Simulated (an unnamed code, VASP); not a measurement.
This is a calculation of SrCl2 for VASP 6.6.1.

Contents of POSCAR:

```
SrCl2
1.0
    0.0000000000      3.4883500000      3.4883500000
    3.4883500000      0.0000000000      3.4883500000
    3.4883500000      3.4883500000      0.0000000000
Sr Cl
1 2
Direct
    0.0000000000      0.0000000000      0.0000000000
    0.7500000000      0.7500000000      0.7500000000
    0.2500000000      0.2500000000      0.2500000000
```

File INCAR.step1:

```
  PREC = Accurate
  ENCUT = 400
  EDIFF = 1E-5
  ISMEAR = -1
  SIGMA = 0.05
  LREAL = F
  LASPH = T
  NELM = 120
  ALGO = Normal
  ISIF = 2
  LWAVE = T
  LCHARG = F
  NBANDS = 19
  GGA = PE
  GGA_COMPAT = F
```

File INCAR.step2:

```
  PREC = Accurate
  ENCUT = 400
  EDIFF = 1E-6
  ISMEAR = -1
  SIGMA = 0.05
  LREAL = F
  LASPH = T
  NELM = 120
  ALGO = Normal
  ISIF = 2
  LWAVE = F
  LCHARG = F
  GGA = PE
  LHFCALC = T
  AEXX = 0.3
  HFSCREEN = 0.2
  PRECFOCK = Normal
  NBANDS = 19
  ISTART = 1
  GGA_COMPAT = F
```

Contents of KPOINTS:

```
Automatic mesh
0
Gamma
  4 4 4
```

Potentials or basis: VASP PAW PBE potentials, release 64 (Sr_sv, Cl).

Run with:

```bash
$ cat potpaw_PBE.64/Sr_sv/POTCAR potpaw_PBE.64/Cl/POTCAR > POTCAR
$ cp INCAR.step1 INCAR
$ mpirun -np 1 vasp_std > vasp.out
$ cp INCAR.step2 INCAR
$ mpirun -np 1 vasp_std > vasp.out
```

Problem. Translate it to the unnamed code. Potentials there: unnamed-code PAW.

Solution. As run (the cutoff follows the program's own potentials):

The input input.yaml:

```yaml
crystal:
  lattice:
    - [0.0, 3.48835, 3.48835]
    - [3.48835, 0.0, 3.48835]
    - [3.48835, 3.48835, 0.0]
  atoms:
    - { symbol: Sr, position: [0.0, 0.0, 0.0] }
    - { symbol: Cl, position: [0.75, 0.75, 0.75] }
    - { symbol: Cl, position: [0.25, 0.25, 0.25] }
hamiltonian:
  xc: { exchange: pbe, correlation: pbe, exx: { coeff: 0.3, omega: 0.2 } }
  pseudopotentials: { kind: paw }
kpoints:
  mp_grid: { grid: [4, 4, 4] }
scf:
  occupations: { method: fermi_dirac, width: 0.05 }
output:
  forces: true
  stress: true
  eigenvalues: true
```

Potentials or basis: unnamed-code PAW.

Command:

```bash
$ dft run input.yaml --threads 2 --pin off --max-ram 5632MiB --backend cpu --events-out ev --progress --plain --runs-dir out
```

Both were run:

|  | VASP | unnamed code | unnamed code less VASP |
| --- | --- | --- | --- |
| gap on the k mesh at the Fermi level (eV) | 6.90 | 6.91 | +0.011 |
| least direct gap on the mesh (eV) | 7.11 | 7.12 | +0.016 |
| pressure (GPa) | 0.4 | 0.4 | -0.03 |

VASP's potentials were made for PBE, not for PBE-based screened hybrid. The functional is the same, so the differences come from potentials, cutoffs and numerics.

Time and hardware:

|  | VASP | unnamed code |
| --- | --- | --- |
| wall time | not given | 9.1 s |
| run on | 1 core | 2 threads |
| processor | virtual AMD Turin | Arm Neoverse V2 |
| launch command | `mpirun -np 1 vasp_std > vasp.out` | `dft run input.yaml --threads 2 --pin off --max-ram 5632MiB --backend cpu --events-out ev --progress --plain --runs-dir out` |

Each time is that of a single run on a shared host, so it is rough. A run may also have computed things that aren't shown. The unnamed code was a development build. These times show the scale of the cost.
